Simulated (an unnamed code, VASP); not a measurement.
## NbCu in VASP and in the unnamed code

The input INCAR:

```
SYSTEM = NbCu
ALGO = Fast ; EDIFF = 1E-6
ENCUT = 520 ; GGA = PE
ISIF = 2 ; ISMEAR = -1
LASPH = .TRUE. ; LCHARG = .FALSE.
LREAL = .FALSE. ; LWAVE = .FALSE.
NBANDS = 19 ; NELM = 100
PREC = Accurate ; SIGMA = 0.05
```

Contents of KPOINTS:

```
k-points
0
G
  9 9 9
  0 0 0
```

POSCAR

```
NbCu
1.0
    0.0000000000      2.5622100000      2.5622100000
    2.5622100000      0.0000000000      2.5622100000
    2.5622100000      2.5622100000      0.0000000000
Nb Cu
1 1
Direct
   -0.0043120000     -0.0053600000      0.0038480000
    0.4939340000      0.4882300000      0.5027310000
```

Contents of input.yaml:

```yaml
crystal:
  lattice:
    - [0.0, 2.56221, 2.56221]
    - [2.56221, 0.0, 2.56221]
    - [2.56221, 2.56221, 0.0]
  atoms:
    - { symbol: Nb, position: [-0.004312, -0.00536, 0.003848] }
    - { symbol: Cu, position: [0.493934, 0.48823, 0.502731] }
kpoints:
  mp_grid: { grid: [9, 9, 9] }
scf:
  occupations: { method: fermi_dirac, width: 0.05 }
hamiltonian:
  xc: pbe
  pseudopotentials: { kind: all_electron, lapw: { basis_error: 0.001 } }
output:
  forces: true
  stress: true
  eigenvalues: true
  populations: true
```

Change from the starting cell: atoms moved at random, drawn with an rms of 0.05 Å.

Alike in both runs: task single point; functional PBE; k mesh 9 × 9 × 9; occupations fermi-dirac, width 0.05 eV; no spin polarisation.

```csv
,VASP,unnamed code
version,VASP 6.6.1,unnamed code
potentials or method,"VASP PAW PBE potentials, release 64 (Nb_sv, Cu), cutoff 520 eV","all-electron LAPW, scalar-relativistic"
```

|  | VASP | unnamed code | unnamed code less VASP |
| --- | --- | --- | --- |
| gap on the k mesh at the Fermi level (eV) | none | none | - |
| pressure (GPa) | 0.1 | 0.0 | -0.03 |
| rms of the force components (eV/Å) | 0.089 | 0.089 | +0.0004 |

Atom by atom the forces differ by 0.000 eV/Å (rms over components). A gap of «none» marks a metal or a gap that the smearing closes. The unnamed code ran all-electron here, and VASP with PAW potentials.

Run times:

- unnamed code: 184 s of wall time on 1 thread of an Arm Neoverse V2, started by `dft run input.yaml --threads 1 --pin off --max-ram 3072MiB --backend cpu --events-out ev --progress --plain --runs-dir out`.

Each run was timed once on a host shared with other jobs, which can slow it. A run may also have computed things that aren't shown. The unnamed code was a development build. These times show the scale of the cost.
